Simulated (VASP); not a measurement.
# MgO (Fm-3m) in VASP: vibrations by perturbation theory with LDA

Aim: the vibrations by perturbation theory of MgO with LDA.

All numbers are computed with VASP 6.6.1; they aren't measurements. Logs are shortened: lines on timing, memory, paths and dates and some standing lists are left out, and cuts for length are marked.

### Step 1. The cell of the first run

It takes space group Fm-3m (No. 225, cubic). Conventional cell: a = 4.161 Å, b = 4.161 Å, c = 4.161 Å, α = 90.00°, β = 90.00°, γ = 90.00°. Within 2.8 Å of Mg (site symmetry m-3m) lie 6 O at 2.08 Å. Within 2.8 Å of O (site symmetry m-3m) lie 6 Mg at 2.08 Å.

### Step 2. Vibrations by perturbation theory, LDA

Input file INCAR:

```
PREC     = Accurate       # precision mode
ENCUT    = 600            # plane-wave cutoff, eV
EDIFF    = 1E-8           # SCF threshold, eV
ISMEAR   = 0              # smearing method
SIGMA    = 0.01           # smearing width, eV
LREAL    = F              # projectors in reciprocal space
LASPH    = T              # aspherical terms in the spheres
NELM     = 120            # most SCF steps
ALGO     = Normal         # electronic algorithm
ISIF     = 2              # what is computed and relaxed
LWAVE    = F              # write WAVECAR
LCHARG   = F              # write CHGCAR
IBRION   = 8              # ionic algorithm
NSW      = 1              # ionic steps
LEPSILON = T              # dielectric tensor by DFPT
GGA_COMPAT= F
```

Input file KPOINTS:

```
Automatic mesh
0
Gamma
  8 8 8
```

Input file POSCAR:

```
MgO
1.0
    0.0000000000      2.0803529743      2.0803529743
    2.0803529743      0.0000000000      2.0803529743
    2.0803529743      2.0803529743      0.0000000000
Mg O
1 1
Direct
    0.0000000000      0.0000000000      0.0000000000
    0.5000000000      0.5000000000      0.5000000000
```

Potentials or basis: VASP PAW LDA potentials, release 64 (Mg, O).

On the command line:

```sh
> cat potpaw_LDA.64/Mg/POTCAR potpaw_LDA.64/O/POTCAR > POTCAR
> mpirun -np 1 vasp_std > vasp.out
```

OUTCAR:

```text
PREC = Accurate
   ENCUT = 600
   EDIFF = 1E-8
   ISMEAR = 0
   LREAL = F
   LASPH = T
   NELM = 120
   ISIF = 2
   IBRION = 8
   NSW = 1
   LEPSILON = T

 ion  position               nearest neighbor table
   1  0.000  0.000  0.000-   2 2.08   2 2.08   2 2.08   2 2.08   2 2.08   2 2.08
   2  0.500  0.500  0.500-   1 2.08   1 2.08   1 2.08   1 2.08   1 2.08   1 2.08

  LATTYP: Found a face centered cubic cell.
 ALAT       =     4.1607059486

  Lattice vectors:

 A1 = (   0.0000000000,   2.0803529743,   2.0803529743)
 A2 = (   2.0803529743,   0.0000000000,   2.0803529743)
 A3 = (   2.0803529743,   2.0803529743,   0.0000000000)

Analysis of symmetry for initial positions (statically):
=====================================================================
 Subroutine PRICEL returns:
 Original cell was already a primitive cell.

 Routine SETGRP: Setting up the symmetry group for a
 face centered cubic supercell.

 Subroutine GETGRP returns: Found 48 space group operations
 (whereof 48 operations were pure point group operations)
 out of a pool of 48 trial point group operations.

The static configuration has the point symmetry O_h .

Analysis of symmetry for dynamics (positions and initial velocities):
=====================================================================
 Subroutine PRICEL returns:
 Original cell was already a primitive cell.

 Routine SETGRP: Setting up the symmetry group for a
 face centered cubic supercell.

 Subroutine GETGRP returns: Found 48 space group operations
 (whereof 48 operations were pure point group operations)
 out of a pool of 48 trial point group operations.

The dynamic configuration has the point symmetry O_h .

 Subroutine INISYM returns: Found 48 space group operations
 (whereof 48 operations are pure point group operations),
 and found     1 'primitive' translations

----------------------------------------------------------------------------------------

                                     Primitive cell

  volume of cell :      18.0070

  direct lattice vectors                    reciprocal lattice vectors
     0.000000000  2.080352974  2.080352974    -0.240343829  0.240343829  0.240343829
     2.080352974  0.000000000  2.080352974     0.240343829 -0.240343829  0.240343829
     2.080352974  2.080352974  0.000000000     0.240343829  0.240343829 -0.240343829

  length of vectors
     2.942063391  2.942063391  2.942063391     0.416287724  0.416287724  0.416287724

  position of ions in fractional coordinates (direct lattice)
     0.000000000  0.000000000  0.000000000
     0.500000000  0.500000000  0.500000000

  ion indices of the primitive-cell ions
   primitive index   ion index
                 1           1
                 2           2

----------------------------------------------------------------------------------------

 KPOINTS: Automatic mesh

Automatic generation of k-mesh.
 Grid dimensions read from file:
 generate k-points for:    8    8    8

 Generating k-lattice:

  Cartesian coordinates                     Fractional coordinates (reciprocal lattice)
[... 411 lines left out ...]

 Free energy of the ion-electron system (eV)
  ---------------------------------------------------
  ---------------------------------------------------
  free energy    TOTEN  =        -0.11215317 eV

  energy without entropy =       -0.11215317

------------------------ aborting loop because EDIFF is reached ----------------------------------------

--------------------------------------- Ionic step        2  -------------------------------------------

------------------------ aborting loop because EDIFF is reached ----------------------------------------

--------------------------------------- Ionic step        3  -------------------------------------------

------------------------ aborting loop because EDIFF is reached ----------------------------------------

 PIEZOELECTRIC TENSOR FIELD DIRECTION 3  (e Angst)
 -----------------------------------------------------------------------------
    -0.00012  0.00000 -0.00000           ( -0.00001  0.00000 -0.00000)
     0.00000 -0.00012  0.00000           (  0.00000 -0.00001  0.00000)
    -0.00000  0.00000 -0.00021           ( -0.00000  0.00000 -0.00001)

 PIEZOELECTRIC TENSOR FIELD DIRECTION 3  (C/m^2)
 -----------------------------------------------------------------------------
    -0.00011  0.00000 -0.00000
     0.00000 -0.00011  0.00000
    -0.00000  0.00000 -0.00019

--------------------------------------- Ionic step        4  -------------------------------------------

------------------------ aborting loop because EDIFF is reached ----------------------------------------

[... ionic steps 5 to 6 ...]

--------------------------------------- Ionic step        7  -------------------------------------------

 Free energy of the ion-electron system (eV)
  ---------------------------------------------------
  ---------------------------------------------------
  free energy    TOTEN  =        -0.35282181 eV

  energy without entropy =       -0.35282181

------------------------ aborting loop because EDIFF is reached ----------------------------------------

 INTERNAL STRAIN TENSOR  FOR ION    2  DIRECTION 1   (eV/Angst):
 -----------------------------------------------------------------------------
    -0.00574 -0.00000  0.00000
     0.00000  0.00714 -0.00000
    -0.00000 -0.00000  0.00714

 MACROSCOPIC STATIC DIELECTRIC TENSOR (including local field effects in DFT)
 ------------------------------------------------------
           3.106802     0.000000    -0.000000
           0.000000     3.106802    -0.000000
           0.000000     0.000000     3.106802
 ------------------------------------------------------

 PIEZOELECTRIC TENSOR (including local field effects)  for field in x, y, z        (e  Angst)
          XX          YY          ZZ          XY          YZ          ZX
  --------------------------------------------------------------------------------
  x     0.00000     0.00000     0.00000     0.00000     0.00000     0.00000
  y     0.00000     0.00000     0.00000     0.00000     0.00000     0.00000
  z     0.00000     0.00000     0.00000     0.00000     0.00000     0.00000

 PIEZOELECTRIC TENSOR (including local field effects)  for field in x, y, z        (C/m^2)
          XX          YY          ZZ          XY          YZ          ZX
  --------------------------------------------------------------------------------
  x     0.00000     0.00000     0.00000     0.00000     0.00000     0.00000
  y     0.00000     0.00000     0.00000     0.00000     0.00000     0.00000
  z     0.00000     0.00000     0.00000     0.00000     0.00000     0.00000

 BORN EFFECTIVE CHARGES (including local field effects) (in |e|, cummulative output)
 ---------------------------------------------------------------------------------
 ion    1
    1     1.95312    -0.00000     0.00000
    2    -0.00000     1.95312     0.00000
    3     0.00000     0.00000     1.95312
 ion    2
    1    -1.95312     0.00000    -0.00000
    2     0.00000    -1.95312     0.00000
    3     0.00000    -0.00000    -1.95312

 INTERNAL STRAIN TENSOR FOR ION    2 for displacements in x,y,z  (eV/Angst):
          X           Y           Z          XY          YZ          ZX
  --------------------------------------------------------------------------------
  x     0.00000     0.00000     0.00000     0.00000     0.00000     0.00000
  y     0.00000     0.00000     0.00000     0.00000     0.00000     0.00000
  z     0.00000     0.00000     0.00000     0.00000     0.00000     0.00000

 SECOND DERIVATIVES (NOT SYMMETRIZED)
 ------------------------------------
               1X          1Y          1Z          2X          2Y          2Z
  1X    -6.061698    0.000000    0.000000    6.061698    0.000000    0.000000
  1Y     0.000000   -6.061698    0.000000    0.000000    6.061698    0.000000
  1Z     0.000000    0.000000   -6.061698    0.000000    0.000000    6.061698
  2X     6.070940    0.000000    0.000000   -6.070940    0.000000    0.000000
  2Y     0.000000    6.070940    0.000000    0.000000   -6.070940    0.000000
  2Z     0.000000    0.000000    6.070940    0.000000    0.000000   -6.070940

 Eigenvectors and eigenvalues of the dynamical matrix
 ----------------------------------------------------

   1 f  =   12.397072 THz    77.893099 2PiTHz  413.521804 cm-1    51.270146 meV
             X         Y         Z           dx          dy          dz
      0.000000  0.000000  0.000000     0.000000    0.629769    0.000000
      2.080353  2.080353  2.080353     0.000000   -0.776783    0.000000
[... 21 lines left out ...]
   6 f/i=    0.004620 THz     0.029028 2PiTHz    0.154106 cm-1     0.019107 meV
             X         Y         Z           dx          dy          dz
      0.000000  0.000000  0.000000     0.000000    0.000000    0.776783
      2.080353  2.080353  2.080353     0.000000    0.000000    0.629769

--------------------------------------------------------------------------------------------------------

 MACROSCOPIC STATIC DIELECTRIC TENSOR IONIC CONTRIBUTION
 ------------------------------------------------------
           6.319158    -0.000000     0.000000
          -0.000000     6.319158    -0.000000
           0.000000    -0.000000     6.319158
 ------------------------------------------------------

 ELASTIC MODULI CONTR FROM IONIC RELAXATION (kBar)
 Direction    XX          YY          ZZ          XY          YZ          ZX
 --------------------------------------------------------------------------------
 XX           0.0000      0.0000      0.0000      0.0000      0.0000      0.0000
 YY           0.0000      0.0000      0.0000      0.0000      0.0000      0.0000
 ZZ           0.0000      0.0000      0.0000      0.0000      0.0000      0.0000
 XY           0.0000      0.0000      0.0000      0.0000      0.0000      0.0000
 YZ           0.0000      0.0000      0.0000      0.0000      0.0000      0.0000
 ZX           0.0000      0.0000      0.0000      0.0000      0.0000      0.0000
 --------------------------------------------------------------------------------

 PIEZOELECTRIC TENSOR IONIC CONTR  for field in x, y, z        (C/m^2)
          XX          YY          ZZ          XY          YZ          ZX
  --------------------------------------------------------------------------------
  x     0.00000     0.00000     0.00000     0.00000     0.00000     0.00000
  y     0.00000     0.00000     0.00000     0.00000     0.00000     0.00000
  z     0.00000     0.00000     0.00000     0.00000     0.00000     0.00000
```

It took 46 s on 1 thread of Intel Xeon 8481C, shared host; peak memory 0.17 GiB.

Results:

| Property | Result |
| --- | --- |
| Electronic dielectric tensor (diagonal) | 3.11 |
| Born charges (mean of the diagonal) | Mg +1.95; O -1.95 e |
| Highest phonon frequency at Γ, LO-TO splitting left out | 414 cm⁻¹ |

Phonon frequencies in cm⁻¹ (negative: imaginary):
```
              q point        frequencies
(0.000, 0.000, 0.000)  0 0 0 414 414 414
```

Electronic dielectric tensor:
```
3.11 0.00 0.00
0.00 3.11 0.00
0.00 0.00 3.11
```

Born effective charge tensors (e):
atom 1, Mg
```
1.95 0.00 0.00
0.00 1.95 0.00
0.00 0.00 1.95
```
atom 2, O
```
-1.95  0.00  0.00
 0.00 -1.95  0.00
 0.00  0.00 -1.95
```

Caveat: the cell stands under pressure or tension, which shifts response properties.
